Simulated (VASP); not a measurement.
Wanted: the native input for a VASP 6.6.1 run.

* Task: single point
* Functional: PBEsol
* Potentials or basis: VASP PAW PBE potentials, release 64 (Ti_sv, Si)
* Cutoff: 500 eV
* k mesh: 10 × 6 × 10
* Occupations: gaussian, width 0.1 eV
* Spin: no spin polarisation
* Dipole correction: no
* Further INCAR settings: ALGO = Normal; EDIFF = 1e-06; NBANDS = 42

The structure of TiSi lies in POSCAR:

```
TiSi
1.0
    3.6850189992      0.0000000000      0.0000000000
    0.0000000000      7.6969471983      0.0000000000
    0.0000000000      0.0000000000      4.3845364881
Ti Si
4 4
Direct
    0.0000000000      0.5000000000      0.0507500000
    0.5000000000      0.5000000000      0.5507500000
    0.5000000000      0.0000000000      0.5507500000
    0.0000000000      0.0000000000      0.0507500000
    0.0000000000      0.7500000000      0.5507500000
    0.0000000000      0.2500000000      0.5507500000
    0.5000000000      0.2500000000      0.0507500000
    0.5000000000      0.7500000000      0.0507500000
```

The input as run:

INCAR

```
PREC = Accurate
ENCUT = 500
EDIFF = 1E-6
ISMEAR = 0
SIGMA = 0.1
LREAL = F
LASPH = T
NELM = 120
ALGO = Normal
ISIF = 2
LWAVE = F
LCHARG = F
GGA = PS
NBANDS = 42
GGA_COMPAT = F
```

KPOINTS

```
regular mesh
0
Gamma
  10 6 10
```

Potentials or basis: VASP PAW PBE potentials, release 64 (Ti_sv, Si).

Launch:

```console
$ cat potpaw_PBE.64/Ti_sv/POTCAR potpaw_PBE.64/Si/POTCAR > POTCAR
$ mpirun -np 1 vasp_std > vasp.out
```

Results of the run:

* Pressure: -10.7 GPa
* Band gap on the k mesh: zero (bands 32 and 33 overlap by 0.74 eV)

Caveat: the cell stands under tension; the PAW data sets were made with another functional, which shifts forces and pressure a little.

It took 11 min on 1 thread of Oxide Virtual Turin-like Processor (shared host), peak memory 0.55 GiB.
